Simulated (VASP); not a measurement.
# SnO in VASP: single point with PBE+D3(BJ)

Aim: the single point of SnO with PBE+D3(BJ).

All numbers are computed with VASP 6.6.1; they aren't measurements. Logs are shortened: lines on timing, memory, paths and dates and some standing lists are left out, and cuts for length are marked.

## 1. The cell of the first run

The cell holds a slab with vacuum, 4 atoms: a = 3.820 Å, b = 3.820 Å, c = 22.365 Å, α = 90.00°, β = 90.00°, γ = 90.00°.

## 2. Single point, PBE+D3(BJ)

INCAR

```
PREC = Accurate ; ENCUT = 1000
EDIFF = 1E-6 ; ISMEAR = 0
SIGMA = 0.05 ; LREAL = False
LASPH = True ; NELM = 120
ALGO = Normal ; ISIF = 2
LWAVE = False ; LCHARG = False
LDIPOL = True ; IDIPOL = 3
DIPOL = 0.5 0.5 0.500 ; GGA = PE
IVDW = 12 ; NBANDS = 28
GGA_COMPAT = False ; NELMDL = -8
```

KPOINTS

```
Automatic mesh
0
Gamma
  7 7 1
```

POSCAR

```
SnO
1.0
    3.8198197003      0.0000000000      0.0000000000
    0.0000000000      3.8198197003      0.0000000000
    0.0000000000      0.0000000000     22.3645675207
Sn O
2 2
Direct
    0.5000000000      0.0000000000      0.4471358541
    0.0000000000      0.5000000000      0.5528641459
    0.0000000000      0.0000000000      0.4999999942
    0.5000000000      0.5000000000      0.4999999942
```

Potentials or basis: VASP PAW PBE potentials, release 64 (Sn_d, O_h).

The run is started by

```
> cat potpaw_PBE.64/Sn_d/POTCAR potpaw_PBE.64/O_h/POTCAR > POTCAR
> mpirun -np 1 vasp_std > vasp.out
```

OUTCAR:

```text
PREC = Accurate
   ENCUT = 1000
   EDIFF = 1E-6
   ISMEAR = 0
   LREAL = False
   LASPH = True
   NELM = 120
   ISIF = 2
   GGA = PE
   IVDW = 12
   NELMDL = -8
 IVDW          = 12

 ion  position               nearest neighbor table
   1  0.500  0.000  0.447-   3 2.25   4 2.25   4 2.25   3 2.25   2 3.59   2 3.59   2 3.59   2 3.59

   2  0.000  0.500  0.553-   3 2.25   4 2.25   3 2.25   4 2.25   1 3.59   1 3.59   1 3.59   1 3.59

   3  0.000  0.000  0.500-   1 2.25   1 2.25   2 2.25   2 2.25
   4  0.500  0.500  0.500-   1 2.25   1 2.25   2 2.25   2 2.25

  LATTYP: Found a simple tetragonal cell.
 ALAT       =     3.8198197003
 C/A-ratio  =     5.8548751709

  Lattice vectors:

 A1 = (   3.8198197003,   0.0000000000,   0.0000000000)
 A2 = (   0.0000000000,   3.8198197003,   0.0000000000)
 A3 = (   0.0000000000,   0.0000000000,  22.3645675207)

Analysis of symmetry for initial positions (statically):
=====================================================================
 Subroutine PRICEL returns:
 Original cell was already a primitive cell.

 Routine SETGRP: Setting up the symmetry group for a
 simple tetragonal supercell.

 Subroutine GETGRP returns: Found 16 space group operations
 (whereof  8 operations were pure point group operations)
 out of a pool of 16 trial point group operations.

The static configuration has the point symmetry D_2d.
 The point group associated with its full space group is D_4h.

Analysis of symmetry for dynamics (positions and initial velocities):
=====================================================================
 Subroutine PRICEL returns:
 Original cell was already a primitive cell.

 Routine SETGRP: Setting up the symmetry group for a
 simple tetragonal supercell.

 Subroutine GETGRP returns: Found 16 space group operations
 (whereof  8 operations were pure point group operations)
 out of a pool of 16 trial point group operations.

The dynamic configuration has the point symmetry D_2d.
 The point group associated with its full space group is D_4h.

 Subroutine INISYM returns: Found 16 space group operations
 (whereof  8 operations are pure point group operations),
 and found     1 'primitive' translations

----------------------------------------------------------------------------------------

                                     Primitive cell

  volume of cell :     326.3219

  direct lattice vectors                    reciprocal lattice vectors
     3.819819700  0.000000000  0.000000000     0.261792461  0.000000000  0.000000000
     0.000000000  3.819819700  0.000000000     0.000000000  0.261792461  0.000000000
     0.000000000  0.000000000 22.364567521     0.000000000  0.000000000  0.044713585
[... 82 lines left out ...]
   TEBEG  =    0.0;   TEEND  =   0.0 temperature during run
   PSTRESS=    0.0 pullay stress
   NELECT =      40.0000    total number of electrons
   NUPDOWN=      -1.0000    fix difference up-down
   EMIN   =  10.00;   EMAX   =-10.00  energy-range for DOS
   EFERMI =   0.00;   METHOD = LEGACY
   ISMEAR =     0;   SIGMA  =   0.05  broadening in eV -4-tet -1-fermi 0-gaus
   EFERMI_NEDOS =   21; number of points for ismear=-14 and -15
   IALGO  =     38    algorithm
   IMIX   =      4    mixing-type and parameters
     AMIX     =   0.40;   BMIX     =  1.00
     AMIX_MAG =   1.60;   BMIX_MAG =  1.00
  volume/ion in A,a.u.               =      81.58       550.53
  Fermi-wavevector in a.u.,A,eV,Ry     =   0.813229  1.536780  8.998092  0.661341
  Thomas-Fermi vector in A             =   1.922916
   LORBIT       =      0    0 simple, 1 ext, 2 COOP (PROOUT), +10 PAW based schemes
   GGA     = PE    functional components
   LHFCALC =     F    Hartree Fock is set to
   AEXX    =    0.0000 exact exchange contribution
   IVDW    =    12    specifies the selected vdW correction
   LEPSILON=     F    determine dielectric tensor
   LRPA    =     F    only Hartree local field effects (RPA)
 non-spin polarized calculation
 Gauss-broadening in eV      SIGMA  =   0.05
  energy-cutoff  :     1000.00
  volume of cell :      326.32
 maximum number of plane-waves:     23480
 NGX is ok and might be reduce to    40

 number of electron      39.9999992 magnetization

 dipolmoment           0.000000      0.000000      0.000002 electrons x Angstroem

 Free energy of the ion-electron system (eV)
  ---------------------------------------------------
  ext. energy  EPLUGINS =         0.00000000
  ---------------------------------------------------
  free energy    TOTEN  =       -22.59293773 eV

  energy without entropy =      -22.59293773  energy(sigma->0) =      -22.59293773

 E-fermi :  -2.6779     XC(G=0):  -2.8447

 val. band max:       -2.9065357519   @ k =   0.1429   0.1429   0.0000
 cond. band min:       0.1581959036   @ k =   0.4286   0.4286   0.0000
 fundamental gap:      3.0647316555
 Fermi energy:        -2.6779052113

 k-point     1 :       0.0000    0.0000    0.0000
  band No.  band energies     occupation
      1     -23.4816      2.00000
      2     -23.1222      2.00000
      3     -23.0837      2.00000
      4     -23.0837      2.00000
      5     -23.0687      2.00000
      6     -23.0385      2.00000
[... 299 lines left out ...]
     27       4.4639      0.00000
     28       4.4859      0.00000

------------------------ aborting loop because EDIFF is reached ----------------------------------------

 vacuum level on the upper side and lower side of the slab       (xc-potential included)        -0.008        -0.008

 Edisp (eV)   -0.54899

 E8    (eV) :    -0.2481

  FORCE on cell =-STRESS in cart. coord.  units (eV):
  Direction    XX          YY          ZZ          XY          YZ          ZX
  --------------------------------------------------------------------------------------
  -------------------------------------------------------------------------------------
  Total       0.12887     0.12887     0.17533     0.00000     0.00000     0.00000
  in kB       0.63273     0.63273     0.86085     0.00000     0.00000     0.00000
  external pressure =        0.71 kB  Pullay stress =        0.00 kB

 VOLUME and BASIS-vectors are now :
 -----------------------------------------------------------------------------
  energy-cutoff  :     1000.00
  volume of cell :      326.32
      direct lattice vectors                 reciprocal lattice vectors
     3.819819700  0.000000000  0.000000000     0.261792461  0.000000000  0.000000000
     0.000000000  3.819819700  0.000000000     0.000000000  0.261792461  0.000000000
     0.000000000  0.000000000 22.364567521     0.000000000  0.000000000  0.044713585

 POSITION                                       TOTAL-FORCE (eV/Angst)
 -----------------------------------------------------------------------------------
      1.90991      0.00000     10.00000         0.000000      0.000000     -0.077633
      0.00000      1.90991     12.36457         0.000000      0.000000      0.077633
      0.00000      0.00000     11.18228         0.000000      0.000000     -0.000000
      1.90991      1.90991     11.18228         0.000000      0.000000     -0.000000
 -----------------------------------------------------------------------------------
    total drift:                               -0.000000     -0.000000      0.000720

  FREE ENERGIE OF THE ION-ELECTRON SYSTEM (eV)
  ---------------------------------------------------
  free  energy   TOTEN  =       -23.1419253624 eV

  energy  without entropy=      -23.1419253624  energy(sigma->0) =      -23.14192536

 vacuum level on the upper side and lower side of the slab         2.489         2.489
```

stdout:

```text
POSCAR found type information on POSCAR SnO
 POSCAR found :  2 types and       4 ions
 scaLAPACK will be used
 LDA part: xc-table for (Slater+PW92), standard interpolation
 POSCAR, INCAR and KPOINTS ok, starting setup
 FFT: planning ... GRIDC
 FFT: planning ... GRID_SOFT
 FFT: planning ... GRID
 WAVECAR not read
 entering main loop
```

Wall time 12 min (1 thread of AMD EPYC 7R43 (Zen 3), shared host); peak memory 0.8 GiB.

What came out:

| Quantity | Value |
| --- | --- |
| Free energy | -23.1419 eV |
| Largest force | 0.078 eV/Å |
| Band gap on the k mesh | 3.06 eV (least direct gap 3.14 eV) |
| Dispersion energy per atom | -0.137 eV |

Forces on the atoms (eV/Å):
```
Sn   0.000  0.000 -0.078
Sn   0.000  0.000  0.078
O    0.000  0.000  0.000
O    0.000  0.000  0.000
```

Levels at points of the mesh, in eV from the valence-band top:
```
           k point  band 17  band 18  band 19  band 20  band 21  band 22  band 23  band 24
(0.00, 0.00, 0.00)    -2.07    -1.67    -1.67    -0.04     3.10     3.17     5.26     5.28
```

Caveat: spin-orbit coupling is left out, which moves the levels of the heavy elements.
